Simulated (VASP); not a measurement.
# ZnSe in VASP: notebook, part 2 of 2

VASP 6.6.1. Earlier steps stand in the parts before.

**5. Single point, PBE+D3(BJ) (layers slid over each other)**

Input file INCAR:

```
ALGO = Normal ; DIPOL = 0.5 0.5 0.357
EDIFF = 1E-6 ; ENCUT = 400
GGA = PE ; GGA_COMPAT = F
IDIPOL = 3 ; ISIF = 2
ISMEAR = 0 ; IVDW = 12
LASPH = T ; LCHARG = T
LDIPOL = T ; LELF = T
LREAL = F ; LVACPOTAV = T
LVHAR = T ; LWAVE = F
NBANDS = 26 ; NELM = 120
NELMDL = -8 ; PREC = Accurate
SIGMA = 0.05
```

Input file KPOINTS:

```
k-points
0
Gamma
  9 9 1
```

Input file POSCAR:

```
ZnSe
1.0
    4.0653987105      0.0000000000      0.0000000000
   -2.0326993553      3.5207385598      0.0000000000
    0.0000000000      0.0000000000     18.0124956059
Zn Se
2 2
Direct
    0.3333333333      0.6666666667      0.2640526836
    1.3333333333     -0.3333333333      0.4642607992
    0.6666666667      0.3333333333      0.2498265703
    1.0000000000      0.0000000000      0.4500346859
```

Potentials or basis: VASP PAW PBE potentials, release 64 (Zn, Se).

On the command line:

```sh
> cat potpaw_PBE.64/Zn/POTCAR potpaw_PBE.64/Se/POTCAR > POTCAR
> mpirun -np 1 vasp_std > vasp.out
```

OUTCAR:

```text
EDIFF = 1E-6
   ENCUT = 400
   GGA = PE
   ISIF = 2
   ISMEAR = 0
   IVDW = 12
   LASPH = T
   LREAL = F
   NELM = 120
   NELMDL = -8
   PREC = Accurate
 IVDW          = 12

 ion  position               nearest neighbor table
   1  0.333  0.667  0.264-   3 2.36   3 2.36   3 2.36
   2  0.333  0.667  0.464-   4 2.36   4 2.36   4 2.36
   3  0.667  0.333  0.250-   1 2.36   1 2.36   1 2.36
   4  0.000  0.000  0.450-   2 2.36   2 2.36   2 2.36

  LATTYP: Found a hexagonal cell.
 ALAT       =     4.0653987105
 C/A-ratio  =     4.4306836521

  Lattice vectors:

 A1 = (   4.0653987105,   0.0000000000,   0.0000000000)
 A2 = (  -2.0326993553,   3.5207385598,   0.0000000000)
 A3 = (   0.0000000000,   0.0000000000,  18.0124956059)

Analysis of symmetry for initial positions (statically):
=====================================================================
 Subroutine PRICEL returns:
 Original cell was already a primitive cell.

 Routine SETGRP: Setting up the symmetry group for a
 hexagonal supercell.

 Subroutine GETGRP returns: Found  6 space group operations
 (whereof  6 operations were pure point group operations)
 out of a pool of 24 trial point group operations.

The static configuration has the point symmetry C_3v.

Analysis of symmetry for dynamics (positions and initial velocities):
=====================================================================
 Subroutine PRICEL returns:
 Original cell was already a primitive cell.

 Routine SETGRP: Setting up the symmetry group for a
 hexagonal supercell.

 Subroutine GETGRP returns: Found  6 space group operations
 (whereof  6 operations were pure point group operations)
 out of a pool of 24 trial point group operations.

The dynamic configuration has the point symmetry C_3v.

 Subroutine INISYM returns: Found  6 space group operations
 (whereof  6 operations are pure point group operations),
 and found     1 'primitive' translations

----------------------------------------------------------------------------------------

                                     Primitive cell

  volume of cell :     257.8166

  direct lattice vectors                    reciprocal lattice vectors
     4.065398711  0.000000000  0.000000000     0.245978334  0.142015657  0.000000000
    -2.032699355  3.520738560  0.000000000     0.000000000  0.284031314  0.000000000
     0.000000000  0.000000000 18.012495606     0.000000000  0.000000000  0.055517016

  length of vectors
     4.065398711  4.065398711 18.012495606     0.284031314  0.284031314  0.055517016

  position of ions in fractional coordinates (direct lattice)
     0.333333333  0.666666667  0.264052684
     0.333333333  0.666666667  0.464260799
     0.666666667  0.333333333  0.249826570
     0.000000000  0.000000000  0.450034686

  ion indices of the primitive-cell ions
   primitive index   ion index
                 1           1
                 2           2
                 3           3
                 4           4

----------------------------------------------------------------------------------------

 KPOINTS: k-points

Automatic generation of k-mesh.
 Grid dimensions read from file:
[... 26 lines left out ...]
  0.444444  0.000000  0.000000      6.000000
  0.111111  0.111111  0.000000      6.000000
  0.222222  0.111111  0.000000     12.000000
  0.333333  0.111111  0.000000     12.000000
  0.444444  0.111111  0.000000      6.000000
  0.222222  0.222222  0.000000      6.000000
  0.333333  0.222222  0.000000     12.000000
  0.333333  0.333333  0.000000      2.000000
   k-points           NKPTS =     12   k-points in BZ     NKDIM =     12   number of bands    NBANDS=     26
   number of dos      NEDOS =    301   number of ions     NIONS =      4
   total plane-waves  NPLWV =  94080
   dimension x,y,z NGX =    28 NGY =   28 NGZ =  120
   dimension x,y,z NGXF=    56 NGYF=   56 NGZF=  240
   ions per type =               2   2
   NGX,Y,Z   is equivalent  to a cutoff of  11.45, 11.45, 11.08 a.u.
   NGXF,Y,Z  is equivalent  to a cutoff of  22.90, 22.90, 22.15 a.u.
 SYSTEM =  unknown system
   PREC   = accura    normal or accurate (medium, high low for compatibility)
   ISTART =      0    job   : 0-new  1-cont  2-samecut
   ICHARG =      2    charge: 1-file 2-atom 10-const
   ISPIN  =      1    spin polarized calculation?
   LNONCOLLINEAR =      F non collinear calculations
   LSORBIT =      F    spin-orbit coupling
   LASPH  =      T    aspherical Exc in radial PAW
   ENCUT  =  400.0 eV  29.40 Ry    5.42 a.u.   6.63  6.63 29.37*2*pi/ulx,y,z
   NELM   =    120;   NELMIN=  2; NELMDL= -8     # of ELM steps
   EDIFF  = 0.1E-05   stopping-criterion for ELM
   LREAL  =      F    real-space projection
   EDIFFG = 0.1E-04   stopping-criterion for IOM
   NSW    =      0    number of steps for IOM
   IBRION =     -1    ionic relax: 0-MD 1-quasi-New 2-CG
   NFREE  =      0    steps in history (QN), initial steepest desc. (CG)
   ISIF   =      2    stress and relaxation
   ISYM   =      2    0-nonsym 1-usesym 2-fastsym
   POTIM  = 0.5000    time-step for ionic-motion
   TEBEG  =    0.0;   TEEND  =   0.0 temperature during run
   PSTRESS=    0.0 pullay stress
   NELECT =      36.0000    total number of electrons
   NUPDOWN=      -1.0000    fix difference up-down
   EMIN   =  10.00;   EMAX   =-10.00  energy-range for DOS
   EFERMI =   0.00;   METHOD = LEGACY
   ISMEAR =     0;   SIGMA  =   0.05  broadening in eV -4-tet -1-fermi 0-gaus
   EFERMI_NEDOS =   21; number of points for ismear=-14 and -15
   IALGO  =     38    algorithm
   IMIX   =      4    mixing-type and parameters
     AMIX     =   0.40;   BMIX     =  1.00
     AMIX_MAG =   1.60;   BMIX_MAG =  1.00
  volume/ion in A,a.u.               =      64.45       434.96
  Fermi-wavevector in a.u.,A,eV,Ry     =   0.849321  1.604985  9.814519  0.721347
  Thomas-Fermi vector in A             =   1.965124
   LORBIT       =      0    0 simple, 1 ext, 2 COOP (PROOUT), +10 PAW based schemes
   GGA     = PE    functional components
   LHFCALC =     F    Hartree Fock is set to
   AEXX    =    0.0000 exact exchange contribution
   IVDW    =    12    specifies the selected vdW correction
   LEPSILON=     F    determine dielectric tensor
   LRPA    =     F    only Hartree local field effects (RPA)
 non-spin polarized calculation
 Gauss-broadening in eV      SIGMA  =   0.05
  energy-cutoff  :      400.00
  volume of cell :      257.82
 maximum number of plane-waves:      4763
 NGX is ok and might be reduce to    28
   NGX = 13   NGY = 13   NGZ = 59

 number of electron      35.9999998 magnetization

 dipolmoment           0.000000      0.000000     -0.083305 electrons x Angstroem

 Free energy of the ion-electron system (eV)
  ---------------------------------------------------
  ext. energy  EPLUGINS =         0.00000000
  ---------------------------------------------------
  free energy    TOTEN  =       -11.04355425 eV

  energy without entropy =      -11.04355425  energy(sigma->0) =      -11.04355425

 E-fermi :  -2.9209     XC(G=0):  -4.0431

 val. band max:       -3.2005710604   @ k =   0.0000   0.0000   0.0000
 cond. band min:      -1.9089118541   @ k =   0.0000   0.0000   0.0000
 fundamental gap:      1.2916592063
 Fermi energy:        -2.9208503870

 k-point     1 :       0.0000    0.0000    0.0000
  band No.  band energies     occupation
      1     -15.9700      2.00000
      2     -15.4123      2.00000
      3     -10.0597      2.00000
      4     -10.0597      2.00000
      5      -9.6255      2.00000
      6      -9.6255      2.00000
[... 337 lines left out ...]
     25       4.7656      0.00000
     26       4.9610      0.00000

------------------------ aborting loop because EDIFF is reached ----------------------------------------

 Edisp (eV)   -0.80882

 E8    (eV) :    -0.3520

  FORCE on cell =-STRESS in cart. coord.  units (eV):
  Direction    XX          YY          ZZ          XY          YZ          ZX
  --------------------------------------------------------------------------------------
  -------------------------------------------------------------------------------------
  Total      -0.09168    -0.09168    -0.16763     0.00000    -0.00000     0.00000
  in kB      -0.56972    -0.56972    -1.04170     0.00000    -0.00000     0.00000
  external pressure =       -0.73 kB  Pullay stress =        0.00 kB

 VOLUME and BASIS-vectors are now :
 -----------------------------------------------------------------------------
  energy-cutoff  :      400.00
  volume of cell :      257.82
      direct lattice vectors                 reciprocal lattice vectors
     4.065398711  0.000000000  0.000000000     0.245978334  0.142015657  0.000000000
    -2.032699355  3.520738560  0.000000000     0.000000000  0.284031314  0.000000000
     0.000000000  0.000000000 18.012495606     0.000000000  0.000000000  0.055517016

 POSITION                                       TOTAL-FORCE (eV/Angst)
 -----------------------------------------------------------------------------------
     -0.00000      2.34716      4.75625        -0.000000     -0.000000      0.029139
     -0.00000      2.34716      8.36250         0.000000      0.000000      0.011159
      2.03270      1.17358      4.50000        -0.000000      0.000000     -0.018655
      0.00000      0.00000      8.10625        -0.000000      0.000000     -0.021642
 -----------------------------------------------------------------------------------
    total drift:                               -0.000016      0.000008      0.001752

  FREE ENERGIE OF THE ION-ELECTRON SYSTEM (eV)
  ---------------------------------------------------
  free  energy   TOTEN  =       -11.8523745515 eV

  energy  without entropy=      -11.8523745515  energy(sigma->0) =      -11.85237455

 vacuum level on the upper side and lower side of the slab         1.937         2.990
```

OSZICAR:

```text
N       E                     dE             d eps       ncg     rms          rms(c)
DAV:   1     0.199787781847E+03    0.19979E+03   -0.13101E+04   640   0.979E+02
DAV:   2     0.927645869542E+01   -0.19051E+03   -0.18513E+03   740   0.239E+02
DAV:   3    -0.113650606368E+02   -0.20642E+02   -0.20526E+02   730   0.841E+01
[... 17 lines left out ...]
DAV:  21    -0.110435434548E+02   -0.63194E-05   -0.35576E-07   536   0.423E-03    0.945E-04
DAV:  22    -0.110435496387E+02   -0.61840E-05   -0.24082E-07   512   0.405E-03    0.676E-04
DAV:  23    -0.110435521030E+02   -0.24643E-05   -0.92774E-08   524   0.329E-03    0.437E-04
DAV:  24    -0.110435532961E+02   -0.11931E-05   -0.31634E-08   538   0.875E-04    0.210E-04
DAV:  25    -0.110435542478E+02   -0.95173E-06   -0.22476E-08   518   0.591E-04
   1 F= -.11852375E+02 E0= -.11852375E+02  d E =-.178066E-16
```

stdout:

```text
POSCAR found type information on POSCAR ZnSe
 POSCAR found :  2 types and       4 ions
 scaLAPACK will be used
 LDA part: xc-table for (Slater+PW92), standard interpolation
 POSCAR, INCAR and KPOINTS ok, starting setup
 FFT: planning ... GRIDC
 FFT: planning ... GRID_SOFT
 FFT: planning ... GRID
 WAVECAR not read
 entering main loop
 -----------------------------------------------------------------------------
|                                                                             |
|           W    W    AA    RRRRR   N    N  II  N    N   GGGG   !!!           |
|           W    W   A  A   R    R  NN   N  II  NN   N  G    G  !!!           |
|           W    W  A    A  R    R  N N  N  II  N N  N  G       !!!           |
|           W WW W  AAAAAA  RRRRR   N  N N  II  N  N N  G  GGG   !            |
|           WW  WW  A    A  R   R   N   NN  II  N   NN  G    G                |
|           W    W  A    A  R    R  N    N  II  N    N   GGGG   !!!           |
|                                                                             |
|     Did not find any points to average over, which means that no vacuum     |
|     field-free region was found. Please increase the size of  your cell     |
|     in the dimension of the dipole correction to obtain accurate            |
|     workfunction values.                                                    |
|                                                                             |
 -----------------------------------------------------------------------------
```

Run time: 72 s. Hardware: 1 thread of Intel Xeon Platinum 8559C (Emerald Rapids), shared host; peak memory 0.32 GiB.

Results:

| Quantity | Value |
| --- | --- |
| Free energy | -11.8524 eV |
| Largest force | 0.029 eV/Å |
| Band gap on the k mesh | 1.29 eV |
| Dispersion energy per atom | -0.202 eV |

Forces in eV/Å, atoms in the order of the input:
```
Zn   0.000  0.000  0.029
Zn   0.000  0.000  0.011
Se   0.000  0.000 -0.019
Se   0.000  0.000 -0.022
```

Levels at points of the mesh, in eV from the valence-band top:
| k point | band 16 | band 17 | band 18 | band 19 | band 20 | band 21 |
| --- | --- | --- | --- | --- | --- | --- |
| (0.00, 0.00, 0.00) | -0.53 | 0.00 | 0.00 | 1.29 | 2.14 | 4.49 |

Caveat: the cell differs from its parent crystal (layers slid over each other).

**6. The runs side by side**

| cell | gap on the mesh (eV) | largest force (eV/Å) |
| --- | --- | --- |
| as given, atomic positions A | 1.20 | 0.23 |
| as given, atomic positions B | 1.23 | 0.15 |
| as given, atomic positions C | 1.30 | 0.08 |
| as given, atomic positions D | 1.29 | 0.03 |

Alike in all rows: task single point; level PBE+D3(BJ); potentials or basis VASP PAW PBE potentials, release 64 (Zn, Se); no spin polarisation; k mesh 9 × 9 × 1; cutoff (eV) 400; smearing gaussian 0.05 eV.

Absolute energies hang on the potentials; compare differences alone.
